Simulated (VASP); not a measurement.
# Hf3N3F in VASP: notebook

The runs below take Hf3N3F through single point, with PBEsol.

Everything below comes from runs of VASP 6.6.1. Logs are shortened: lines on timing, memory, paths and dates and some standing lists are left out, and cuts for length are marked.

### Step 1. The cell of the first run

The cell holds a slab with vacuum, 7 atoms: a = 3.183 Å, b = 3.183 Å, c = 25.497 Å, α = 90.00°, β = 90.00°, γ = 120.00°.

### Step 2. Single point, PBEsol

The input, INCAR:

```
PREC = Accurate
ENCUT = 520
EDIFF = 1E-6
ISMEAR = 0
SIGMA = 0.1
LREAL = False
LASPH = True
NELM = 120
ALGO = Normal
ISIF = 2
LWAVE = False
LCHARG = True
LDIPOL = True
IDIPOL = 3
DIPOL = 0.5 0.5 0.490
GGA = PS
LELF = True
LVHAR = True
LVACPOTAV = True
NBANDS = 35
GGA_COMPAT = False
NELMDL = -8
```

The input, KPOINTS:

```
Automatic mesh
0
Gamma
  9 9 1
```

The input, POSCAR:

```
Hf3N3F
1.0
    3.1830776028      0.0000000000      0.0000000000
   -1.5915388014      2.7566260662      0.0000000000
    0.0000000000      0.0000000000     25.4974299488
N Hf F
3 3 1
Direct
    0.3333333333      0.6666666667      0.3333669321
    0.0000000000      0.0000000000      0.4352976751
    0.6666666667      0.3333333333      0.5361634838
    0.6666666667      0.3333333333      0.3843323037
    0.3333333333      0.6666666667      0.4877433646
    0.0000000000      0.0000000000      0.5903143350
    0.0000000000      0.0000000000      0.6637889562
```

Potentials or basis: VASP PAW PBE potentials, release 64 (N, Hf_pv, F).

On the command line:

```
$ cat potpaw_PBE.64/N/POTCAR potpaw_PBE.64/Hf_pv/POTCAR potpaw_PBE.64/F/POTCAR > POTCAR
$ mpirun -np 1 vasp_std > vasp.out
```

OUTCAR:

```text
PREC = Accurate
   ENCUT = 520
   EDIFF = 1E-6
   ISMEAR = 0
   LREAL = False
   LASPH = True
   NELM = 120
   ISIF = 2
   GGA = PS
   NELMDL = -8

 ion  position               nearest neighbor table
   1  0.333  0.667  0.333-   4 2.25   4 2.25   4 2.25
   2  0.000  0.000  0.435-   4 2.25   4 2.25   4 2.25   5 2.27   5 2.27   5 2.27
   3  0.667  0.333  0.536-   5 2.21   5 2.21   5 2.21   6 2.30   6 2.30   6 2.30
   4  0.667  0.333  0.384-   2 2.25   2 2.25   2 2.25   1 2.25   1 2.25   1 2.25   5 3.21   5 3.21
                             5 3.21
   5  0.333  0.667  0.488-   3 2.21   3 2.21   3 2.21   2 2.27   2 2.27   2 2.27   6 3.20   6 3.20
                             6 3.20   4 3.21   4 3.21   4 3.21
   6  0.000  0.000  0.590-   7 1.87   3 2.30   3 2.30   3 2.30   5 3.20   5 3.20   5 3.20
   7  0.000  0.000  0.664-   6 1.87

  LATTYP: Found a hexagonal cell.
 ALAT       =     3.1830776028
 C/A-ratio  =     8.0103073599

  Lattice vectors:

 A1 = (   3.1830776028,   0.0000000000,   0.0000000000)
 A2 = (  -1.5915388014,   2.7566260662,   0.0000000000)
 A3 = (   0.0000000000,   0.0000000000,  25.4974299488)

Analysis of symmetry for initial positions (statically):
=====================================================================
 Subroutine PRICEL returns:
 Original cell was already a primitive cell.

 Routine SETGRP: Setting up the symmetry group for a
 hexagonal supercell.

 Subroutine GETGRP returns: Found  6 space group operations
 (whereof  6 operations were pure point group operations)
 out of a pool of 24 trial point group operations.

The static configuration has the point symmetry C_3v.

Analysis of symmetry for dynamics (positions and initial velocities):
=====================================================================
 Subroutine PRICEL returns:
 Original cell was already a primitive cell.

 Routine SETGRP: Setting up the symmetry group for a
 hexagonal supercell.

 Subroutine GETGRP returns: Found  6 space group operations
 (whereof  6 operations were pure point group operations)
 out of a pool of 24 trial point group operations.

The dynamic configuration has the point symmetry C_3v.

 Subroutine INISYM returns: Found  6 space group operations
 (whereof  6 operations are pure point group operations),
 and found     1 'primitive' translations

----------------------------------------------------------------------------------------

                                     Primitive cell

  volume of cell :     223.7286

  direct lattice vectors                    reciprocal lattice vectors
[... 95 lines left out ...]
   NELECT =      52.0000    total number of electrons
   NUPDOWN=      -1.0000    fix difference up-down
   EMIN   =  10.00;   EMAX   =-10.00  energy-range for DOS
   EFERMI =   0.00;   METHOD = LEGACY
   ISMEAR =     0;   SIGMA  =   0.10  broadening in eV -4-tet -1-fermi 0-gaus
   EFERMI_NEDOS =   21; number of points for ismear=-14 and -15
   IALGO  =     38    algorithm
   IMIX   =      4    mixing-type and parameters
     AMIX     =   0.40;   BMIX     =  1.00
     AMIX_MAG =   1.60;   BMIX_MAG =  1.00
  volume/ion in A,a.u.               =      31.96       215.69
  Fermi-wavevector in a.u.,A,eV,Ry     =   1.006550  1.902104 13.784652  1.013143
  Thomas-Fermi vector in A             =   2.139300
   LORBIT       =      0    0 simple, 1 ext, 2 COOP (PROOUT), +10 PAW based schemes
   GGA     = PS    functional components
   LHFCALC =     F    Hartree Fock is set to
   AEXX    =    0.0000 exact exchange contribution
   IVDW    =     0    specifies the selected vdW correction
   LEPSILON=     F    determine dielectric tensor
   LRPA    =     F    only Hartree local field effects (RPA)
 non-spin polarized calculation
 Gauss-broadening in eV      SIGMA  =   0.10
  energy-cutoff  :      520.00
  volume of cell :      223.73
 maximum number of plane-waves:      6054
 NGX is ok and might be reduce to    24

 dipolmoment           0.000000      0.000000      1.260116 electrons x Angstroem

 number of electron      52.0000006 magnetization

 dipolmoment           0.000000      0.000000     -0.057352 electrons x Angstroem

 Free energy of the ion-electron system (eV)
  ---------------------------------------------------
  ext. energy  EPLUGINS =         0.00000000
  ---------------------------------------------------
  free energy    TOTEN  =       -70.32687878 eV

  energy without entropy =      -70.30544464  energy(sigma->0) =      -70.31616171

 E-fermi :  -2.6720     XC(G=0):  -5.1070

 val. band max:       -2.7218388460   @ k =   0.3333   0.3333   0.0000
 cond. band min:      -2.6256646700   @ k =   0.2222   0.1111   0.0000
 fundamental gap:      0.0961741760
 Fermi energy:        -2.6719958469

 k-point     1 :       0.0000    0.0000    0.0000
  band No.  band energies     occupation
      1     -34.4456      2.00000
      2     -33.9582      2.00000
      3     -33.6197      2.00000
      4     -33.6197      2.00000
      5     -33.4318      2.00000
      6     -33.4318      2.00000
[... 445 lines left out ...]
     34       2.6258      0.00000
     35       3.0408      0.00000

------------------------ aborting loop because EDIFF is reached ----------------------------------------

  FORCE on cell =-STRESS in cart. coord.  units (eV):
  Direction    XX          YY          ZZ          XY          YZ          ZX
  --------------------------------------------------------------------------------------
  -------------------------------------------------------------------------------------
  Total       -1.4498836     -1.4498836     -5.2802979      0.0000000      0.0000000      0.0000000
  in kB      -10.3829854    -10.3829854    -37.8135557      0.0000000      0.0000000      0.0000000
  external PRESSURE =     -19.5265088 kB  Pullay stress =       0.0000000 kB

 VOLUME and BASIS-vectors are now :
 -----------------------------------------------------------------------------
  energy-cutoff  :      520.00
  volume of cell :      223.73
      direct lattice vectors                 reciprocal lattice vectors
     3.183077603  0.000000000  0.000000000     0.314161364  0.181381148  0.000000000
    -1.591538801  2.756626066  0.000000000     0.000000000  0.362762296  0.000000000
     0.000000000  0.000000000 25.497429949     0.000000000  0.000000000  0.039219639

 POSITION                                       TOTAL-FORCE (eV/Angst)
 -----------------------------------------------------------------------------------
     -0.00000      1.83775      8.50000        -0.000000     -0.000000      5.146617
      0.00000      0.00000     11.09897         0.000000     -0.000000      1.654970
      1.59154      0.91888     13.67079        -0.000000      0.000000     -0.022192
      1.59154      0.91888      9.79949        -0.000000      0.000000     -6.714878
     -0.00000      1.83775     12.43620        -0.000000     -0.000000      0.021210
      0.00000      0.00000     15.05150        -0.000000     -0.000000      0.008031
      0.00000      0.00000     16.92491         0.000000     -0.000000     -0.093758
 -----------------------------------------------------------------------------------
    total drift:                               -0.000000     -0.000000      0.000189

  FREE ENERGIE OF THE ION-ELECTRON SYSTEM (eV)
  ---------------------------------------------------
  free  energy   TOTEN  =       -70.3268787828 eV

  energy  without entropy=      -70.3054446411  energy(sigma->0) =      -70.31616171

 vacuum level on the upper side and lower side of the slab         4.469         5.652
```

It took 4.7 min on 1 thread of Intel Xeon (Emerald Rapids), shared host; peak memory 0.37 GiB.

Results:

- Free energy: -70.3269 eV
- Largest force: 6.715 eV/Å
- Band gap on the k mesh: 0.10 eV (least direct gap 0.21 eV)

Forces on the atoms (eV/Å):
```
N    0.000  0.000  5.147
N    0.000  0.000  1.655
N    0.000  0.000 -0.022
Hf   0.000  0.000 -6.715
Hf   0.000  0.000  0.021
Hf   0.000  0.000  0.008
F    0.000  0.000 -0.094
```

Caveat: the PAW data sets were made with another functional, which shifts forces and pressure a little; spin-orbit coupling is left out, which moves the levels of the heavy elements.

### Step 3. Single point, PBEsol

The input, INCAR:

```
PREC = Accurate
ENCUT = 520
EDIFF = 1E-6
ISMEAR = 0
SIGMA = 0.1
LREAL = False
LASPH = True
NELM = 120
ALGO = Normal
ISIF = 2
LWAVE = False
LCHARG = False
LDIPOL = True
IDIPOL = 3
DIPOL = 0.5 0.5 0.486
GGA = PS
NBANDS = 35
GGA_COMPAT = False
NELMDL = -8
```

KPOINTS is that of step 2.

The input, POSCAR:

```
Hf3N3F
1.0
    3.1830776028      0.0000000000      0.0000000000
   -1.5915388014      2.7566260662      0.0000000000
    0.0000000000      0.0000000000     25.4974299488
N Hf F
3 3 1
Direct
    0.3333333333      0.6666666667      0.3333669321
    0.0000000000      0.0000000000      0.4352976751
    0.6666666667      0.3333333333      0.5384642157
    0.6666666667      0.3333333333      0.3843323037
    0.3333333333      0.6666666667      0.4880038526
    0.0000000000      0.0000000000      0.5846291725
    0.3333333333      0.6666666667      0.6378120742
```

Potentials or basis: VASP PAW PBE potentials, release 64 (N, Hf_pv, F).

On the command line:

```
$ cat potpaw_PBE.64/N/POTCAR potpaw_PBE.64/Hf_pv/POTCAR potpaw_PBE.64/F/POTCAR > POTCAR
$ mpirun -np 1 vasp_std > vasp.out
```

It took 4.2 min on 1 thread of Intel Xeon (Emerald Rapids), shared host; peak memory 0.37 GiB.

Results (log left out):

| Quantity | Value |
| --- | --- |
| Free energy | -70.9669 eV |
| Largest force | 6.470 eV/Å |
| Band gap on the k mesh | zero (bands 26 and 27 overlap by 0.44 eV) |

Forces in eV/Å, atoms in the order of the input:
```
N    0.000  0.000  5.032
N    0.000  0.000  1.533
N    0.000  0.000  0.030
Hf   0.000  0.000 -6.470
Hf   0.000  0.000  0.042
Hf   0.000  0.000 -0.015
F    0.000  0.000 -0.153
```

Levels at points of the mesh, in eV from the Fermi level:
```csv
k point,band 24,band 25,band 26,band 27,band 28,band 29
"(0.00, 0.00, 0.00)",-0.24,-0.24,0.21,0.25,0.25,0.91
```

Caveat: the PAW data sets were made with another functional, which shifts forces and pressure a little; spin-orbit coupling is left out, which moves the levels of the heavy elements.

### Step 4. Single point, PBEsol

The input, INCAR:

```
SYSTEM = Hf3N3F
PREC = Accurate
ENCUT = 520
EDIFF = 1E-6
ISMEAR = 0
SIGMA = 0.1
LREAL = .False.
LASPH = .True.
NELM = 120
ALGO = Normal
ISIF = 2
LWAVE = .False.
LCHARG = .False.
LDIPOL = .True.
IDIPOL = 3
DIPOL = 0.5 0.5 0.486
GGA = PS
NBANDS = 35
GGA_COMPAT = .False.
NELMDL = -8
```

The input, KPOINTS:

```
Automatic mesh
0
Gamma
  9 9 1
  0 0 0
```

The input, POSCAR:

```
Hf3N3F
1.0
    3.1830776028      0.0000000000      0.0000000000
   -1.5915388014      2.7566260662      0.0000000000
    0.0000000000      0.0000000000     25.4974299488
N Hf F
3 3 1
Direct
    0.3333333333      0.6666666667      0.3333669321
    0.0000000000      0.0000000000      0.4352976751
    0.6654945622      0.3309891244      0.5370183388
    0.6666666666      0.3333333333      0.3843323037
    0.3328172770      0.6656345539      0.4867396235
   -0.0017309534     -0.0034619067      0.5876995537
    0.6640849101      1.3281698201      0.6408144348
```

Potentials or basis: VASP PAW PBE potentials, release 64 (N, Hf_pv, F).

On the command line:

```
$ cat potpaw_PBE.64/N/POTCAR potpaw_PBE.64/Hf_pv/POTCAR potpaw_PBE.64/F/POTCAR > POTCAR
$ mpirun -np 1 vasp_std > vasp.out
```

OUTCAR:

```text
SYSTEM = Hf3N3F
   PREC = Accurate
   ENCUT = 520
   EDIFF = 1E-6
   ISMEAR = 0
   LREAL = .False.
   LASPH = .True.
   NELM = 120
   ISIF = 2
   GGA = PS
   NELMDL = -8

 ion  position               nearest neighbor table
   1  0.333  0.667  0.333-   4 2.25   4 2.25   4 2.25
   2  0.000  0.000  0.435-   4 2.25   4 2.25   4 2.25   5 2.26   5 2.26   5 2.26
   3  0.665  0.331  0.537-   5 2.24   5 2.24   5 2.24   6 2.24   6 2.25   6 2.25
   4  0.667  0.333  0.384-   2 2.25   2 2.25   2 2.25   1 2.25   1 2.25   1 2.25   5 3.19   5 3.19
                             5 3.19
   5  0.333  0.666  0.487-   3 2.24   3 2.24   3 2.24   2 2.26   2 2.26   2 2.26   6 3.16   6 3.16
                             6 3.17   4 3.19   4 3.19   4 3.19
   6  0.998  0.997  0.588-   3 2.24   3 2.25   3 2.25   7 2.28   7 2.28   7 2.29   5 3.16   5 3.16
                             5 3.17
   7  0.664  0.328  0.641-   6 2.28   6 2.28   6 2.29

  LATTYP: Found a hexagonal cell.
 ALAT       =     3.1830776028
 C/A-ratio  =     8.0103073599

  Lattice vectors:

 A1 = (   3.1830776028,   0.0000000000,   0.0000000000)
 A2 = (  -1.5915388014,   2.7566260662,   0.0000000000)
[... 201 lines left out ...]
      4     -32.8515      2.00000
      5     -32.5630      2.00000
      6     -32.5619      2.00000
[... 901 lines left out ...]
     34       3.7583      0.00000
     35       4.0325      0.00000

 [... further k-points ...]

------------------------ aborting loop because EDIFF is reached ----------------------------------------

 vacuum level on the upper side and lower side of the slab       (xc-potential included)        -2.574         2.084

  FORCE on cell =-STRESS in cart. coord.  units (eV):
  Direction    XX          YY          ZZ          XY          YZ          ZX
  --------------------------------------------------------------------------------------
  -------------------------------------------------------------------------------------
  Total       -4.0180937     -4.0009364     -5.3939909      0.0000000      0.1211993      0.0000000
  in kB      -28.7745906    -28.6517229    -38.6277397      0.0000000      0.8679390      0.0000000
  external PRESSURE =     -32.0180177 kB  Pullay stress =       0.0000000 kB

 VOLUME and BASIS-vectors are now :
 -----------------------------------------------------------------------------
  energy-cutoff  :      520.00
  volume of cell :      223.73
      direct lattice vectors                 reciprocal lattice vectors
     3.183077603  0.000000000  0.000000000     0.314161364  0.181381148  0.000000000
    -1.591538801  2.756626066  0.000000000     0.000000000  0.362762296  0.000000000
     0.000000000  0.000000000 25.497429949     0.000000000  0.000000000  0.039219639

 POSITION                                       TOTAL-FORCE (eV/Angst)
 -----------------------------------------------------------------------------------
     -0.00000      1.83775      8.50000         0.000000     -0.002617      5.398896
      0.00000      0.00000     11.09897        -0.000000     -0.024119      1.877789
      1.59154      0.91241     13.69259         0.000000      0.006317     -0.025905
      1.59154      0.91888      9.79949         0.000000      0.000543     -7.163595
      0.00000      1.83491     12.41061         0.000000     -0.001745      0.014464
      1.59154      2.74708     14.98483        -0.000000      0.007353      0.015839
      1.59154      0.90464     16.33912        -0.000000      0.014266     -0.117487
 -----------------------------------------------------------------------------------
    total drift:                                0.000002      0.000804      0.001528

  FREE ENERGIE OF THE ION-ELECTRON SYSTEM (eV)
  ---------------------------------------------------
  free  energy   TOTEN  =       -71.1574775716 eV

  energy  without entropy=      -71.1560887903  energy(sigma->0) =      -71.15678318

 vacuum level on the upper side and lower side of the slab         1.915         6.676
```

stdout:

```text
POSCAR found type information on POSCAR N HfF
 POSCAR found :  3 types and       7 ions
 scaLAPACK will be used
 -----------------------------------------------------------------------------
|                                                                             |
|                                                                             |
|     You enforced a specific xc type in the INCAR file but a different       |
|     I HOPE YOU KNOW WHAT YOU ARE DOING!                                     |
|                                                                             |
 -----------------------------------------------------------------------------

 LDA part: xc-table for (Slater+PW92), standard interpolation
 POSCAR, INCAR and KPOINTS ok, starting setup
 FFT: planning ... GRIDC
 FFT: planning ... GRID_SOFT
 FFT: planning ... GRID
 WAVECAR not read
 entering main loop
```

Wall time 9.2 min (1 thread of Intel Xeon (Emerald Rapids), shared host); peak memory 0.43 GiB.

Results:

```yaml
Free_energy: -71.1575 eV
Largest_force: 7.164 eV/Å
Band_gap_on_the_k_mesh: 0.24 eV (least direct gap 0.26 eV)
```

Forces on the atoms (eV/Å):
```
N    0.000 -0.003  5.399
N    0.000 -0.024  1.878
N    0.000  0.006 -0.026
Hf   0.000  0.001 -7.164
Hf   0.000 -0.002  0.014
Hf   0.000  0.007  0.016
F    0.000  0.014 -0.117
```

Levels at points of the mesh, in eV from the valence-band top:
```csv
k point,band 24,band 25,band 26,band 27,band 28,band 29
"(0.00, 0.00, 0.00)",-0.20,-0.20,0.00,0.26,0.54,0.54
```

Caveat: the PAW data sets were made with another functional, which shifts forces and pressure a little; spin-orbit coupling is left out, which moves the levels of the heavy elements.

### Step 5. Summary

| cell | gap on the mesh (eV) | largest force (eV/Å) |
| --- | --- | --- |
| as given, atomic positions A | 0.10 | 6.71 |
| as given, atomic positions B | none | 6.47 |
| as given, atomic positions C | 0.24 | 7.16 |

Alike in all rows: task single point; level PBEsol; potentials or basis VASP PAW PBE potentials, release 64 (N, Hf_pv, F); no spin polarisation; k mesh 9 × 9 × 1; cutoff (eV) 520; smearing gaussian 0.1 eV.

Caveats: the PAW data sets were made with another functional, which shifts forces and pressure a little; spin-orbit coupling is left out, which moves the levels of the heavy elements.

Absolute energies hang on the potentials; compare differences alone.
